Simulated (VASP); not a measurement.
Mg: single point with LDA

Crystal: Mg.

```
Mg
1.0
     3.25438    0.00000    0.00000
    -1.62719    2.81838    0.00000
     0.00000    0.00000   10.58402
Mg
4
Direct
  0.00000 0.00000 0.00000
  0.00000 0.00000 0.50000
  0.33333 0.66667 0.25000
  0.66667 0.33333 0.75000
```

```
Program                : VASP 6.6.1
Task                   : single point
Functional             : LDA
Potentials or basis    : VASP PAW LDA potentials, release 64 (Mg)
Cutoff                 : 520 eV
k mesh                 : 13 × 13 × 4
Occupations            : fermi-dirac, width 0.1 eV
Spin                   : no spin polarisation
Dipole correction      : no
Further INCAR settings : ALGO = Normal; EDIFF = 1e-06; NBANDS = 12
```

| Item | Value |
| --- | --- |
| Pressure | -3.8 GPa |
| Band gap on the k mesh | zero (bands 4 and 5 overlap by 2.47 eV) |

Stress tensor (GPa, compression positive):
```
-3.78  0.00  0.00
 0.00 -3.78  0.00
 0.00  0.00 -3.70
```

Levels at points of the mesh, in eV from the Fermi level:
```tsv
k point	band 1	band 2	band 3	band 4	band 5	band 6	band 7	band 8
(0.00, 0.00, 0.00)	-6.72	-5.39	-5.38	-1.60	-1.34	4.78	4.78	10.51
(0.00, 0.00, 0.50)	-6.39	-6.39	-3.74	-3.74	1.39	1.39	8.62	8.62
```

Wall time 38 s on 1 thread of Intel Xeon 8481C, with other jobs on the host, peak memory 0.2 GiB.

Caveat: the cell stands under tension.
